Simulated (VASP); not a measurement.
# KMgSnAu in VASP: single point with r2SCAN

Aim: the single point of KMgSnAu with r2SCAN.

Everything below comes from runs of VASP 6.6.1. Logs are shortened: lines on timing, memory, paths and dates and some standing lists are left out, and cuts for length are marked.

## 1. The cell of the first run

The cell holds a disordered packing, 4 atoms: a = 4.316 Å, b = 5.142 Å, c = 4.932 Å, α = 70.63°, β = 94.94°, γ = 90.79°.

## 2. Single point, r2SCAN

POSCAR reads:

```
KMgSnAu
1.0
    4.1704270000      0.2225470000     -1.0905190000
   -0.1353190000      5.0774660000      0.7994490000
    0.7625520000      0.9231280000      4.7845790000
Mg K Sn Au
1 1 1 1
Direct
    0.3050250000      0.4912580000      0.2330290000
    0.7283210000      0.9988640000      0.2365000000
    0.2790980000      0.6906050000      0.6712890000
    0.1040590000      0.1698080000      0.7219140000
```

INCAR.step1 reads:

```
PREC = Accurate
ENCUT = 520
ISMEAR = -1
SIGMA = 0.1
LREAL = F
LASPH = T
NELM = 60
NBANDS = 26
GGA = PE
ALGO = Normal
EDIFF = 1E-4
LWAVE = T
LCHARG = F
```

INCAR.step2 reads:

```
PREC = Accurate
ENCUT = 520
EDIFF = 1E-7
ISMEAR = -1
SIGMA = 0.1
LREAL = F
LASPH = T
NELM = 60
ALGO = Normal
ISIF = 2
LWAVE = F
LCHARG = F
METAGGA = R2SCAN
LMIXTAU = T
NBANDS = 26
ISTART = 1
```

KPOINTS reads:

```
Automatic mesh
0
Gamma
  4 4 4
  0.5 0.5 0.5
```

Potentials or basis: VASP PAW PBE potentials, release 64 (Mg, K_sv, Sn_d, Au).

The run is started by

```sh
$ cat potpaw_PBE.64/Mg/POTCAR potpaw_PBE.64/K_sv/POTCAR potpaw_PBE.64/Sn_d/POTCAR potpaw_PBE.64/Au/POTCAR > POTCAR
$ cp INCAR.step1 INCAR
$ mpirun -np 1 vasp_std > vasp.out
$ cp INCAR.step2 INCAR
$ mpirun -np 1 vasp_std > vasp.out
```

OUTCAR:

```text
PREC = Accurate
   ENCUT = 520
   EDIFF = 1E-7
   ISMEAR = -1
   LREAL = F
   LASPH = T
   NELM = 60
   ISIF = 2
   METAGGA = R2SCAN
   ISTART = 1

 ion  position               nearest neighbor table
   1  0.305  0.491  0.233-   3 2.61   4 2.64   3 2.69   2 3.14   2 3.17   4 3.49   2 3.52   4 3.63
                             2 3.64
   2  0.728  0.999  0.236-   4 3.01   3 3.04   3 3.12   4 3.13   1 3.14   1 3.17   4 3.45   1 3.52
                             1 3.64
   3  0.279  0.691  0.671-   1 2.61   4 2.68   1 2.69   4 2.71   2 3.04   2 3.12
   4  0.104  0.170  0.722-   1 2.64   3 2.68   3 2.71   2 3.01   2 3.13   2 3.45   1 3.49   1 3.63

  LATTYP: Found a triclinic cell.
 ALAT       =     4.9321239912
 B/A-ratio  =     1.0425119932
 C/A-ratio  =     0.8751583959
 COS(alpha) =     0.0137955046
 COS(beta)  =     0.0860571249
 COS(gamma) =     0.3315849513

  Lattice vectors:

 A1 = (   0.7625520000,   0.9231280000,   4.7845790000)
 A2 = (  -0.1353190000,   5.0774660000,   0.7994490000)
 A3 = (  -4.1704270000,  -0.2225470000,   1.0905190000)

Analysis of symmetry for initial positions (statically):
=====================================================================
 Subroutine PRICEL returns:
 Original cell was already a primitive cell.

 Routine SETGRP: Setting up the symmetry group for a
 triclinic supercell.

 Subroutine GETGRP returns: Found  1 space group operations
 (whereof  1 operations were pure point group operations)
 out of a pool of  2 trial point group operations.

The static configuration has the point symmetry C_1 .

Analysis of symmetry for dynamics (positions and initial velocities):
=====================================================================
 Subroutine PRICEL returns:
 Original cell was already a primitive cell.

 Routine SETGRP: Setting up the symmetry group for a
 triclinic supercell.

 Subroutine GETGRP returns: Found  1 space group operations
 (whereof  1 operations were pure point group operations)
 out of a pool of  2 trial point group operations.

The dynamic configuration has the point symmetry C_1 .

 Subroutine INISYM returns: Found  1 space group operations
 (whereof  1 operations are pure point group operations),
 and found     1 'primitive' translations

----------------------------------------------------------------------------------------

                                     Primitive cell

  volume of cell :     102.8750

  direct lattice vectors                    reciprocal lattice vectors
     4.170427000  0.222547000 -1.090519000     0.228972563  0.012219357 -0.038850548
    -0.135319000  5.077466000  0.799449000    -0.020135923  0.202044450 -0.035772886
     0.762552000  0.923128000  4.784579000     0.055552761 -0.030974260  0.206127088

  length of vectors
     4.316389720  5.141798413  4.932123991     0.232566361  0.206172536  0.215717154

  position of ions in fractional coordinates (direct lattice)
     0.305025000  0.491258000  0.233029000
     0.728321000  0.998864000  0.236500000
     0.279098000  0.690605000  0.671289000
     0.104059000  0.169808000  0.721914000

  ion indices of the primitive-cell ions
   primitive index   ion index
                 1           1
                 2           2
                 3           3
                 4           4

----------------------------------------------------------------------------------------

 KPOINTS: Automatic mesh

Automatic generation of k-mesh.
 Grid dimensions read from file:
 generate k-points for:    4    4    4

 Generating k-lattice:

  Cartesian coordinates                     Fractional coordinates (reciprocal lattice)
     0.057243141  0.003054839 -0.009712637     0.250000000  0.000000000 -0.000000000
    -0.005033981  0.050511112 -0.008943222     0.000000000  0.250000000  0.000000000
     0.013888190 -0.007743565  0.051531772    -0.000000000  0.000000000  0.250000000

  Length of vectors
     0.058141590  0.051543134  0.053929288

  Shift w.r.t. Gamma in fractional coordinates (k-lattice)
     0.500000000  0.500000000  0.500000000

 Subroutine IBZKPT returns following result:
 ===========================================

 Found     32 irreducible k-points:

 Following reciprocal coordinates:
            Coordinates               Weight
  0.125000  0.125000  0.125000      2.000000
  0.375000  0.125000  0.125000      2.000000
 -0.375000  0.125000  0.125000      2.000000
 -0.125000  0.125000  0.125000      2.000000
  0.125000  0.375000  0.125000      2.000000
  0.375000  0.375000  0.125000      2.000000
[... 16 lines left out ...]
 -0.375000  0.375000  0.375000      2.000000
 -0.125000  0.375000  0.375000      2.000000
 [... further k-points ...]
   k-points           NKPTS =     32   k-points in BZ     NKDIM =     32   number of bands    NBANDS=     26
   number of dos      NEDOS =    301   number of ions     NIONS =      4
   total plane-waves  NPLWV =  51200
   dimension x,y,z NGX =    32 NGY =   40 NGZ =   40
   dimension x,y,z NGXF=    64 NGYF=   80 NGZF=   80
   ions per type =               1   1   1   1
   NGX,Y,Z   is equivalent  to a cutoff of  12.32, 12.93, 13.48 a.u.
   NGXF,Y,Z  is equivalent  to a cutoff of  24.65, 25.87, 26.97 a.u.
 SYSTEM =  unknown system
   PREC   = accura    normal or accurate (medium, high low for compatibility)
   ISTART =      1    job   : 0-new  1-cont  2-samecut
   ICHARG =      0    charge: 1-file 2-atom 10-const
   ISPIN  =      1    spin polarized calculation?
   LNONCOLLINEAR =      F non collinear calculations
   LSORBIT =      F    spin-orbit coupling
   LASPH  =      T    aspherical Exc in radial PAW
   ENCUT  =  520.0 eV  38.22 Ry    6.18 a.u.   8.03  9.56  9.17*2*pi/ulx,y,z
   NELM   =     60;   NELMIN=  2; NELMDL=  0     # of ELM steps
   EDIFF  = 0.1E-06   stopping-criterion for ELM
   LREAL  =      F    real-space projection
   EDIFFG = 0.1E-05   stopping-criterion for IOM
   NSW    =      0    number of steps for IOM
   IBRION =     -1    ionic relax: 0-MD 1-quasi-New 2-CG
   NFREE  =      0    steps in history (QN), initial steepest desc. (CG)
   ISIF   =      2    stress and relaxation
   ISYM   =      2    0-nonsym 1-usesym 2-fastsym
   POTIM  = 0.5000    time-step for ionic-motion
   TEBEG  =    0.0;   TEEND  =   0.0 temperature during run
   PSTRESS=    0.0 pullay stress
   NELECT =      36.0000    total number of electrons
   NUPDOWN=      -1.0000    fix difference up-down
   EMIN   =  10.00;   EMAX   =-10.00  energy-range for DOS
   EFERMI =   0.00;   METHOD = LEGACY
   ISMEAR =    -1;   SIGMA  =   0.10  broadening in eV -4-tet -1-fermi 0-gaus
   EFERMI_NEDOS =   21; number of points for ismear=-14 and -15
   IALGO  =     38    algorithm
   IMIX   =      4    mixing-type and parameters
     AMIX     =   0.40;   BMIX     =  1.00
     AMIX_MAG =   1.60;   BMIX_MAG =  1.00
  volume/ion in A,a.u.               =      25.72       173.56
  Fermi-wavevector in a.u.,A,eV,Ry     =   1.153646  2.180074 18.107971  1.330898
  Thomas-Fermi vector in A             =   2.290288
   LORBIT       =      0    0 simple, 1 ext, 2 COOP (PROOUT), +10 PAW based schemes
   METAGGA = R2SCAN    functional components
   LHFCALC =     F    Hartree Fock is set to
   AEXX    =    0.0000 exact exchange contribution
   IVDW    =     0    specifies the selected vdW correction
   LEPSILON=     F    determine dielectric tensor
   LRPA    =     F    only Hartree local field effects (RPA)
 non-spin polarized calculation
  energy-cutoff  :      520.00
  volume of cell :      102.87
 maximum number of plane-waves:      2782
   NGX = 17   NGY = 19   NGZ = 19

 number of electron      36.0000006 magnetization

 Free energy of the ion-electron system (eV)
  ---------------------------------------------------
  ext. energy  EPLUGINS =         0.00000000
  ---------------------------------------------------
  free energy    TOTEN  =       -84.85785833 eV

  energy without entropy =      -84.80353654  energy(sigma->0) =      -84.83069744

 E-fermi :   4.7603     XC(G=0):  -9.8811

 val. band max:        4.7408457291   @ k =  -0.1250   0.3750   0.1250
 cond. band min:       4.7685503632   @ k =   0.3750   0.3750   0.3750
 fundamental gap:      0.0277046341
 Fermi energy:         4.7603419185

 k-point     1 :       0.1250    0.1250    0.1250
  band No.  band energies     occupation
      1     -27.7030      2.00000
      2     -17.3262      2.00000
      3     -17.3117      2.00000
      4     -17.2938      2.00000
      5     -17.2736      2.00000
      6     -17.2677      2.00000
[... 18 lines left out ...]
     25      10.8344      0.00000
     26      11.3709      0.00000

 k-point     2 :       0.3750    0.1250    0.1250
  band No.  band energies     occupation
      1     -27.6989      2.00000
      2     -17.3255      2.00000
      3     -17.3057      2.00000
      4     -17.2945      2.00000
      5     -17.2755      2.00000
      6     -17.2669      2.00000
[... 18 lines left out ...]
     25      10.1174      0.00000
     26      11.2941      0.00000

 k-point     3 :      -0.3750    0.1250    0.1250
  band No.  band energies     occupation
      1     -27.6990      2.00000
      2     -17.3257      2.00000
      3     -17.3057      2.00000
      4     -17.2943      2.00000
      5     -17.2757      2.00000
      6     -17.2670      2.00000
[... 18 lines left out ...]
     25      10.4960      0.00000
     26      11.2949      0.00000

 k-point     4 :      -0.1250    0.1250    0.1250
  band No.  band energies     occupation
      1     -27.7030      2.00000
      2     -17.3264      2.00000
      3     -17.3117      2.00000
      4     -17.2936      2.00000
      5     -17.2738      2.00000
      6     -17.2677      2.00000
[... 18 lines left out ...]
     25      10.5592      0.00000
     26      11.0252      0.00000
[... 496 lines left out ...]
      1     -27.6980      2.00000
      2     -17.3177      2.00000
      3     -17.3057      2.00000
      4     -17.2958      2.00000
      5     -17.2782      2.00000
      6     -17.2673      2.00000
[... 18 lines left out ...]
     25      11.1674      0.00000
     26      12.2839      0.00000

 k-point    23 :      -0.3750    0.3750    0.3750
  band No.  band energies     occupation
      1     -27.6980      2.00000
      2     -17.3180      2.00000
      3     -17.3055      2.00000
      4     -17.2956      2.00000
      5     -17.2783      2.00000
      6     -17.2674      2.00000
[... 18 lines left out ...]
     25      11.7284      0.00000
     26      12.1430      0.00000

 k-point    24 :      -0.1250    0.3750    0.3750
  band No.  band energies     occupation
      1     -27.7018      2.00000
      2     -17.3187      2.00000
      3     -17.3099      2.00000
      4     -17.2960      2.00000
      5     -17.2767      2.00000
      6     -17.2677      2.00000
[... 18 lines left out ...]
     25      11.2082      0.00000
     26      12.1708      0.00000

 [... further k-points ...]

------------------------ aborting loop because EDIFF is reached ----------------------------------------

  FORCE on cell =-STRESS in cart. coord.  units (eV):
  Direction    XX          YY          ZZ          XY          YZ          ZX
  --------------------------------------------------------------------------------------
  -------------------------------------------------------------------------------------
  Total        5.2545974      4.2938512      6.3271762      0.6372578     -0.7845076     -1.2783871
  in kB       81.8352374     66.8725504     98.5396078      9.9246690    -12.2179412    -19.9096338
  external PRESSURE =      82.4157986 kB  Pullay stress =       0.0000000 kB

 VOLUME and BASIS-vectors are now :
 -----------------------------------------------------------------------------
  energy-cutoff  :      520.00
  volume of cell :      102.87
      direct lattice vectors                 reciprocal lattice vectors
     4.170427000  0.222547000 -1.090519000     0.228972563  0.012219357 -0.038850548
    -0.135319000  5.077466000  0.799449000    -0.020135923  0.202044450 -0.035772886
     0.762552000  0.923128000  4.784579000     0.055552761 -0.030974260  0.206127088

 POSITION                                       TOTAL-FORCE (eV/Angst)
 -----------------------------------------------------------------------------------
      1.38330      2.77734      1.17505        -0.306415     -0.368530      0.442849
      3.08259      5.45210      1.13585        -0.165259      0.426088     -1.063431
      1.58240      4.18832      3.45958         0.270359     -0.191856      0.748682
      0.96149      1.55177      3.47633         0.201314      0.134298     -0.128101
 -----------------------------------------------------------------------------------
    total drift:                                0.001938      0.000606      0.000475

  FREE ENERGIE OF THE ION-ELECTRON SYSTEM (eV)
  ---------------------------------------------------
  free  energy   TOTEN  =       -84.8578583333 eV

  energy  without entropy=      -84.8035365401  energy(sigma->0) =      -84.83069744
```

Wall time 3.4 min (1 thread of Intel Xeon Platinum 8375C at 2.90GHz (Ice Lake), shared host); peak memory 0.3 GiB.

What came out:

```yaml
Free_energy: -84.8579 eV
Pressure: 8.2 GPa
Largest_force: 1.157 eV/Å
Band_gap_on_the_k_mesh: zero (bands 18 and 19 overlap by 0.26 eV)
```

Forces on the atoms (eV/Å):
```
Mg  -0.306 -0.369  0.443
K   -0.165  0.426 -1.063
Sn   0.270 -0.192  0.749
Au   0.201  0.134 -0.128
```

Stress tensor (GPa, compression positive):
```
 8.18  0.99 -1.99
 0.99  6.69 -1.22
-1.99 -1.22  9.85
```

Levels at points of the mesh, in eV from the Fermi level:
| k point | band 15 | band 16 | band 17 | band 18 | band 19 | band 20 | band 21 | band 22 |
| --- | --- | --- | --- | --- | --- | --- | --- | --- |
| (0.12, 0.12, 0.12) | -4.77 | -2.71 | -1.79 | -1.00 | 0.91 | 1.51 | 2.00 | 3.26 |

Caveat: the k points lie up to 0.37 Å⁻¹ apart; the PAW data sets were made with another functional, which shifts forces and pressure a little; spin-orbit coupling is left out, which moves the levels of the heavy elements.

The gap in the log of VASP goes by the Fermi energy; the results here count the filled bands.